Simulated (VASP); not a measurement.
# Al7Ga25As32 (P1) in VASP: notebook

Al7Ga25As32 is run at these levels: PBE, r2SCAN, HSE06; tasks: single point.

Program: VASP 6.6.1. These are calculated values, not measurements. Logs are shortened: lines on timing, memory, paths and dates and some standing lists are left out, and cuts for length are marked.

**1. The cell of the first run**

The typed cell holds 64 atoms: a = 11.323 Å, b = 11.323 Å, c = 11.323 Å, α = 90.00°, β = 90.00°, γ = 90.00°.

**2. Single point, PBE**

Contents of INCAR:

```
SYSTEM = Al7Ga25As32
  ALGO = Normal
  EDIFF = 1E-7
  ENCUT = 520
  GGA = PE
  ISIF = 2
  ISMEAR = -1
  LASPH = .True.
  LCHARG = .False.
  LREAL = Auto
  LUSENCCL = .False.
  LWAVE = .False.
  NBANDS = 291
  NELM = 100
  PREC = Accurate
  SIGMA = 0.05
```

Contents of KPOINTS:

```
k-points
0
Gamma
  1 1 1
  0 0 0
```

Contents of POSCAR:

```
Al7Ga25As32
1.0
   11.3233160000      0.0000000000      0.0000000000
    0.0000000000     11.3233160000      0.0000000000
    0.0000000000      0.0000000000     11.3233160000
Ga Al As
25 7 32
Direct
    0.0006070000      0.0000780000      0.9998840000
    0.0003570000      0.5003280000      0.0003200000
    0.9999690000      0.5000330000      0.5006130000
    0.5000970000      0.0003700000      0.0000420000
    0.5005380000      0.4999080000      0.4998820000
    0.2503050000      0.2500860000      0.0004810000
    0.2498820000      0.2504270000      0.5003120000
    0.2500890000      0.7506190000      0.0007600000
    0.7500010000      0.2504770000      0.5006200000
    0.7506040000      0.7505620000      0.0004460000
    0.7505690000      0.7495180000      0.5006650000
    0.2504390000      0.0007580000      0.2497330000
    0.2501600000      0.0009620000      0.7506610000
    0.2504660000      0.5001940000      0.2504290000
    0.2499310000      0.4999600000      0.7503250000
    0.7505030000      0.0002400000      0.7505020000
    0.7506650000      0.5006600000      0.2503300000
    0.7507480000      0.5003280000      0.7499770000
    0.0004340000      0.2507840000      0.2500320000
    0.0006020000      0.2501370000      0.7501810000
    0.0006020000      0.7501760000      0.2499270000
    0.0001560000      0.7502730000      0.7505700000
    0.4999200000      0.2505610000      0.2505940000
    0.5005230000      0.2505160000      0.7497400000
    0.5009550000      0.7500640000      0.2502960000
    0.9995310000      0.0003940000      0.4991660000
    0.4997110000      0.9998230000      0.5001790000
    0.4996860000      0.5001940000      0.9998690000
    0.2497000000      0.7500810000      0.5002690000
    0.7497650000      0.2500270000      0.9995890000
    0.7497690000      0.0000490000      0.2498200000
    0.4998990000      0.7500640000      0.7500740000
    0.1250510000      0.1252230000      0.1248500000
    0.1248910000      0.1248740000      0.6248310000
    0.1253220000      0.6249770000      0.1252990000
    0.1248320000      0.6249050000      0.6255180000
    0.6246040000      0.1254940000      0.1253100000
    0.6250980000      0.1248730000      0.6250820000
    0.6253600000      0.6250790000      0.1249120000
    0.6254120000      0.6248350000      0.6251580000
    0.3751160000      0.3752280000      0.1255600000
    0.3750720000      0.3752730000      0.6249130000
    0.3755620000      0.8753090000      0.1253420000
    0.3747150000      0.8753670000      0.6255330000
    0.8750510000      0.3752410000      0.1248280000
    0.8751990000      0.3749500000      0.6252380000
    0.8757820000      0.8752860000      0.1250060000
    0.8752110000      0.8751510000      0.6253570000
    0.3750480000      0.1257330000      0.3753410000
    0.3753990000      0.1255630000      0.8750860000
    0.3755390000      0.6253270000      0.3752010000
    0.3747030000      0.6255200000      0.8754420000
    0.8745750000      0.1259360000      0.3746370000
    0.8757120000      0.1250730000      0.8751380000
    0.8756310000      0.6251640000      0.3753080000
    0.8752260000      0.6252800000      0.8754000000
    0.1250820000      0.3754870000      0.3753080000
    0.1251850000      0.3749740000      0.8753730000
    0.1254890000      0.8755460000      0.3747980000
    0.1255340000      0.8753420000      0.8752430000
    0.6254800000      0.3753390000      0.3751030000
    0.6252020000      0.3756730000      0.8747810000
    0.6256190000      0.8748700000      0.3758250000
    0.6251280000      0.8751450000      0.8751390000
```

Potentials or basis: VASP PAW PBE potentials, release 64 (Ga_d, Al, As).

Started as:

```
$ cat potpaw_PBE.64/Ga_d/POTCAR potpaw_PBE.64/Al/POTCAR potpaw_PBE.64/As/POTCAR > POTCAR
$ mpirun -np 1 vasp_gam > vasp.out
```

OUTCAR:

```text
SYSTEM = Al7Ga25As32
   EDIFF = 1E-7
   ENCUT = 520
   GGA = PE
   ISIF = 2
   ISMEAR = -1
   LASPH = .True.
   LREAL = Auto
   NELM = 100
   PREC = Accurate

 ion  position               nearest neighbor table
   1  0.001  0.000  1.000-  60 2.45  33 2.45  54 2.45  47 2.45
   2  0.000  0.500  0.000-  35 2.45  45 2.45  56 2.45  58 2.45
   3  1.000  0.500  0.501-  46 2.45  36 2.45  55 2.45  57 2.45
   4  0.500  0.000  0.000-  50 2.45  43 2.45  37 2.45  64 2.45
   5  0.501  0.500  0.500-  61 2.45  40 2.45  51 2.45  42 2.45
   6  0.250  0.250  0.000-  33 2.45  50 2.45  41 2.45  58 2.45
[... 56 lines left out ...]
  63  0.626  0.875  0.376-  25 2.45  11 2.45  27 2.45  31 2.45
  64  0.625  0.875  0.875-  16 2.45   4 2.45  10 2.45  32 2.45

  LATTYP: Found a simple cubic cell.
 ALAT       =    11.3233160000

  Lattice vectors:

 A1 = (  11.3233160000,   0.0000000000,   0.0000000000)
 A2 = (   0.0000000000,  11.3233160000,   0.0000000000)
 A3 = (   0.0000000000,   0.0000000000,  11.3233160000)

Analysis of symmetry for initial positions (statically):
=====================================================================
 Subroutine PRICEL returns:
 Original cell was already a primitive cell.

 Routine SETGRP: Setting up the symmetry group for a
 simple cubic supercell.

 Subroutine GETGRP returns: Found  1 space group operations
 (whereof  1 operations were pure point group operations)
 out of a pool of 48 trial point group operations.

The static configuration has the point symmetry C_1 .

Analysis of symmetry for dynamics (positions and initial velocities):
=====================================================================
 Subroutine PRICEL returns:
 Original cell was already a primitive cell.

 Routine SETGRP: Setting up the symmetry group for a
 simple cubic supercell.

 Subroutine GETGRP returns: Found  1 space group operations
 (whereof  1 operations were pure point group operations)
 out of a pool of 48 trial point group operations.

The dynamic configuration has the point symmetry C_1 .

 Subroutine INISYM returns: Found  1 space group operations
 (whereof  1 operations are pure point group operations),
 and found     1 'primitive' translations

----------------------------------------------------------------------------------------

                                     Primitive cell

  volume of cell :    1451.8471

  direct lattice vectors                    reciprocal lattice vectors
    11.323316000  0.000000000  0.000000000     0.088313353  0.000000000  0.000000000
     0.000000000 11.323316000  0.000000000     0.000000000  0.088313353  0.000000000
     0.000000000  0.000000000 11.323316000     0.000000000  0.000000000  0.088313353

  length of vectors
    11.323316000 11.323316000 11.323316000     0.088313353  0.088313353  0.088313353

  position of ions in fractional coordinates (direct lattice)
     0.000607000  0.000078000  0.999884000
     0.000357000  0.500328000  0.000320000
     0.999969000  0.500033000  0.500613000
     0.500097000  0.000370000  0.000042000
     0.500538000  0.499908000  0.499882000
     0.250305000  0.250086000  0.000481000
[... 56 lines left out ...]
     0.625619000  0.874870000  0.375825000
     0.625128000  0.875145000  0.875139000

  ion indices of the primitive-cell ions
   primitive index   ion index
                 1           1
                 2           2
                 3           3
                 4           4
                 5           5
                 6           6
[... 56 lines left out ...]
                63          63
                64          64

----------------------------------------------------------------------------------------

 KPOINTS: k-points

Automatic generation of k-mesh.
 Grid dimensions read from file:
 generate k-points for:    1    1    1

 Generating k-lattice:

  Cartesian coordinates                     Fractional coordinates (reciprocal lattice)
     0.088313353  0.000000000  0.000000000     1.000000000  0.000000000  0.000000000
     0.000000000  0.088313353  0.000000000     0.000000000  1.000000000  0.000000000
     0.000000000  0.000000000  0.088313353     0.000000000  0.000000000  1.000000000

  Length of vectors
     0.088313353  0.088313353  0.088313353

  Shift w.r.t. Gamma in fractional coordinates (k-lattice)
     0.000000000  0.000000000  0.000000000

 Subroutine IBZKPT returns following result:
 ===========================================

 Found      1 irreducible k-points:

 Following reciprocal coordinates:
            Coordinates               Weight
  0.000000  0.000000  0.000000      1.000000
   k-points           NKPTS =      1   k-points in BZ     NKDIM =      1   number of bands    NBANDS=    291
   number of dos      NEDOS =    301   number of ions     NIONS =     64
   total plane-waves  NPLWV = 592704
   dimension x,y,z NGX =    84 NGY =   84 NGZ =   84
   dimension x,y,z NGXF=   168 NGYF=  168 NGZF=  168
   ions per type =              25   7  32
   NGX,Y,Z   is equivalent  to a cutoff of  12.33, 12.33, 12.33 a.u.
   NGXF,Y,Z  is equivalent  to a cutoff of  24.67, 24.67, 24.67 a.u.
 SYSTEM =  Al7Ga25As32
   PREC   = accura    normal or accurate (medium, high low for compatibility)
   ISTART =      0    job   : 0-new  1-cont  2-samecut
   ICHARG =      2    charge: 1-file 2-atom 10-const
   ISPIN  =      1    spin polarized calculation?
   LNONCOLLINEAR =      F non collinear calculations
   LSORBIT =      F    spin-orbit coupling
   LASPH  =      T    aspherical Exc in radial PAW
   ENCUT  =  520.0 eV  38.22 Ry    6.18 a.u.  21.05 21.05 21.05*2*pi/ulx,y,z
   NELM   =    100;   NELMIN=  2; NELMDL= -5     # of ELM steps
   EDIFF  = 0.1E-06   stopping-criterion for ELM
   LREAL  =      T    real-space projection
   EDIFFG = 0.1E-05   stopping-criterion for IOM
   NSW    =      0    number of steps for IOM
   IBRION =     -1    ionic relax: 0-MD 1-quasi-New 2-CG
   NFREE  =      0    steps in history (QN), initial steepest desc. (CG)
   ISIF   =      2    stress and relaxation
   ISYM   =      2    0-nonsym 1-usesym 2-fastsym
   POTIM  = 0.5000    time-step for ionic-motion
   TEBEG  =    0.0;   TEEND  =   0.0 temperature during run
   PSTRESS=    0.0 pullay stress
   NELECT =     506.0000    total number of electrons
   NUPDOWN=      -1.0000    fix difference up-down
   EMIN   =  10.00;   EMAX   =-10.00  energy-range for DOS
   EFERMI =   0.00;   METHOD = LEGACY
   ISMEAR =    -1;   SIGMA  =   0.05  broadening in eV -4-tet -1-fermi 0-gaus
   EFERMI_NEDOS =   21; number of points for ismear=-14 and -15
   IALGO  =     38    algorithm
   IMIX   =      4    mixing-type and parameters
     AMIX     =   0.40;   BMIX     =  1.00
     AMIX_MAG =   1.60;   BMIX_MAG =  1.00
  volume/ion in A,a.u.               =      22.69       153.09
  Fermi-wavevector in a.u.,A,eV,Ry     =   1.152085  2.177126 18.059026  1.327301
  Thomas-Fermi vector in A             =   2.288739
   LORBIT       =      0    0 simple, 1 ext, 2 COOP (PROOUT), +10 PAW based schemes
   GGA     = PE    functional components
   LHFCALC =     F    Hartree Fock is set to
   AEXX    =    0.0000 exact exchange contribution
   IVDW    =     0    specifies the selected vdW correction
   LEPSILON=     F    determine dielectric tensor
   LRPA    =     F    only Hartree local field effects (RPA)
 non-spin polarized calculation
  energy-cutoff  :      520.00
  volume of cell :     1451.85
 maximum number of plane-waves:     19564
   NGX = 43   NGY = 43   NGZ = 43

 number of electron     506.0000440 magnetization

 Free energy of the ion-electron system (eV)
  ---------------------------------------------------
  ext. energy  EPLUGINS =         0.00000000
  ---------------------------------------------------
  free energy    TOTEN  =      -266.16859087 eV

  energy without entropy =     -266.16735405  energy(sigma->0) =     -266.16797246

 E-fermi :   4.3583     XC(G=0):  -9.4263

 val. band max:        3.9422376662   @ k =   0.0000   0.0000   0.0000
 cond. band min:       4.7215681187   @ k =   0.0000   0.0000   0.0000
 fundamental gap:      0.7793304525
 Fermi energy:         4.3582900392

 k-point     1 :       0.0000    0.0000    0.0000
  band No.  band energies     occupation
      1     -10.9246      2.00000
      2     -10.9223      2.00000
      3     -10.9212      2.00000
      4     -10.9173      2.00000
      5     -10.9162      2.00000
      6     -10.9115      2.00000
[... 257 lines left out ...]
    264       5.7677      0.00000
    265       5.9324      0.00000
 [bands above 265 left out]

------------------------ aborting loop because EDIFF is reached ----------------------------------------

  FORCE on cell =-STRESS in cart. coord.  units (eV):
  Direction    XX          YY          ZZ          XY          YZ          ZX
  --------------------------------------------------------------------------------------
  -------------------------------------------------------------------------------------
  Total       30.0884656     30.1065999     30.1324036      0.0125269      0.0478662      0.0079795
  in kB       33.2039493     33.2239612     33.2524367      0.0138240      0.0528225      0.0088057
  external PRESSURE =      33.2267824 kB  Pullay stress =       0.0000000 kB

 VOLUME and BASIS-vectors are now :
 -----------------------------------------------------------------------------
  energy-cutoff  :      520.00
  volume of cell :     1451.85
      direct lattice vectors                 reciprocal lattice vectors
    11.323316000  0.000000000  0.000000000     0.088313353  0.000000000  0.000000000
     0.000000000 11.323316000  0.000000000     0.000000000  0.088313353  0.000000000
     0.000000000  0.000000000 11.323316000     0.000000000  0.000000000  0.088313353

 POSITION                                       TOTAL-FORCE (eV/Angst)
 -----------------------------------------------------------------------------------
      0.00687      0.00088     11.32200        -0.008303     -0.008173     -0.000053
      0.00404      5.66537      0.00362        -0.005104     -0.008519     -0.008393
     11.32296      5.66203      5.66860         0.005228     -0.006511     -0.016620
      5.66276      0.00419      0.00048         0.006768     -0.006162     -0.000240
      5.66775      5.66062      5.66032        -0.011655      0.014694      0.006036
      2.83428      2.83180      0.00545         0.004089      0.014846     -0.008168
[... 56 lines left out ...]
      7.08408      9.90643      4.25559        -0.002688      0.105624     -0.011470
      7.07852      9.90954      9.90948        -0.033884     -0.042255     -0.026829
 -----------------------------------------------------------------------------------
    total drift:                               -0.093116     -0.077730     -0.097262

  FREE ENERGIE OF THE ION-ELECTRON SYSTEM (eV)
  ---------------------------------------------------
  free  energy   TOTEN  =      -266.1685908675 eV

  energy  without entropy=     -266.1673540536  energy(sigma->0) =     -266.16797246
```

Wall time 2.1 min (1 × NVIDIA H100 80GB with 1 thread of Intel Xeon Platinum 8481C at 2.70GHz (Sapphire Rapids), shared host); peak memory 1.8 GiB.

What came out:

```yaml
Free_energy: -266.1686 eV
Pressure: 3.3 GPa
Largest_force: 0.112 eV/Å
Band_gap_on_the_k_mesh: 0.78 eV
```

Forces on the atoms (eV/Å):
```
Ga  -0.008 -0.008  0.000
Ga  -0.005 -0.009 -0.008
Ga   0.005 -0.007 -0.017
Ga   0.007 -0.006  0.000
Ga  -0.012  0.015  0.006
Ga   0.004  0.015 -0.008
Ga  -0.012 -0.006 -0.003
Ga  -0.005 -0.013 -0.006
Ga  -0.006 -0.010 -0.017
Ga  -0.014 -0.005 -0.010
Ga   0.005  0.010 -0.008
Ga   0.005  0.001  0.009
Ga  -0.011 -0.012 -0.021
Ga  -0.008  0.006  0.009
Ga   0.010  0.006  0.009
Ga  -0.014  0.000 -0.005
Ga  -0.006 -0.017 -0.014
Ga  -0.007 -0.003  0.003
Ga  -0.012 -0.006 -0.007
Ga  -0.005 -0.006 -0.015
Ga  -0.008 -0.002  0.012
Ga   0.003 -0.004  0.000
Ga   0.003  0.001 -0.006
Ga  -0.011 -0.007  0.005
Ga  -0.011  0.005 -0.002
Al   0.008  0.006  0.020
Al   0.007  0.008  0.004
Al   0.012  0.005  0.016
Al   0.030  0.013  0.002
Al   0.010  0.007  0.018
Al   0.017  0.007  0.016
Al   0.004  0.006  0.002
As   0.002 -0.004  0.019
As  -0.032 -0.024 -0.030
As   0.005  0.017 -0.008
As   0.049  0.053 -0.078
As   0.101 -0.021 -0.024
As  -0.041 -0.043 -0.052
As  -0.055 -0.040 -0.047
As  -0.072  0.052  0.044
As   0.054  0.041 -0.082
As   0.012  0.002  0.007
As   0.005  0.002 -0.002
As   0.052 -0.054 -0.069
As  -0.042 -0.045 -0.037
As   0.013  0.011  0.009
As  -0.063  0.052  0.052
As   0.047  0.047 -0.077
As   0.062 -0.076  0.053
As   0.003  0.004  0.011
As  -0.064  0.040  0.058
As   0.102 -0.018 -0.006
As   0.010 -0.108  0.010
As  -0.067  0.051  0.054
As   0.003  0.024  0.010
As   0.002  0.002 -0.004
As   0.010  0.002  0.013
As   0.005  0.010  0.002
As  -0.021 -0.018  0.095
As  -0.008  0.008  0.016
As  -0.005 -0.008  0.011
As  -0.003 -0.011  0.105
As  -0.003  0.106 -0.011
As  -0.034 -0.042 -0.027
```

Levels at points of the mesh, in eV from the valence-band top:
```csv
k point,band 250,band 251,band 252,band 253,band 254,band 255,band 256,band 257
"(0.00, 0.00, 0.00)",-1.06,0.00,0.00,0.00,0.78,1.10,1.12,1.20
```

Caveat: the k points lie up to 0.55 Å⁻¹ apart; semilocal functionals underestimate gaps, and a narrow one can read as zero. A k mesh can miss the band edges.

(Part 1 of 2 ends here.)
